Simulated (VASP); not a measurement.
Here is a VASP 6.6.1 calculation.

The input INCAR:

```
SYSTEM = Ba
PREC     = Accurate       ! precision mode
ENCUT    = 400            ! plane-wave cutoff, eV
EDIFF    = 1E-6           ! SCF threshold, eV
ISMEAR   = 0              ! smearing method
SIGMA    = 0.1            ! smearing width, eV
LREAL    = .False.        ! projectors in reciprocal space
LASPH    = .True.         ! aspherical terms in the spheres
NELM     = 120            ! most SCF steps
ALGO     = Normal         ! electronic algorithm
ISIF     = 2              ! what is computed and relaxed
LWAVE    = .False.        ! write WAVECAR
LCHARG   = .False.        ! write CHGCAR
GGA      = PE             ! functional
NBANDS   = 11             ! bands
GGA_COMPAT= .False.
```

Contents of KPOINTS:

```
Automatic mesh
0
Gamma
  9 9 8
  0 0 0
```

File POSCAR:

```
Ba
1.0
    4.3344000000      0.0000000000      0.0000000000
   -2.1672000000      3.7537005102      0.0000000000
    0.0000000000      0.0000000000      5.1895000000
Ba
1
Direct
    0.0000000000      0.0000000000      0.0000000000
```

Potentials or basis: VASP PAW PBE potentials, release 64 (Ba_sv).

Command:

```console
$ cat potpaw_PBE.64/Ba_sv/POTCAR > POTCAR
$ mpirun -np 1 vasp_std > vasp.out
```

**Question.** Predict the pressure.

**Answer.** -0.6 GPa.

**Question.** What does it give for the band gap on the k mesh?

**Answer.** Zero (bands 5 and 6 overlap by 0.77 eV).

Stress tensor (GPa, compression positive):
```
 0.16  0.00  0.00
 0.00  0.16  0.00
 0.00  0.00 -2.01
```

Caveat: spin-orbit coupling is left out, which moves the levels of the heavy elements.

Time and hardware: the PBE single point behind this took 24 s of wall time on one MPI rank of AMD EPYC 7R13. The host was shared with other jobs, which can slow a run.
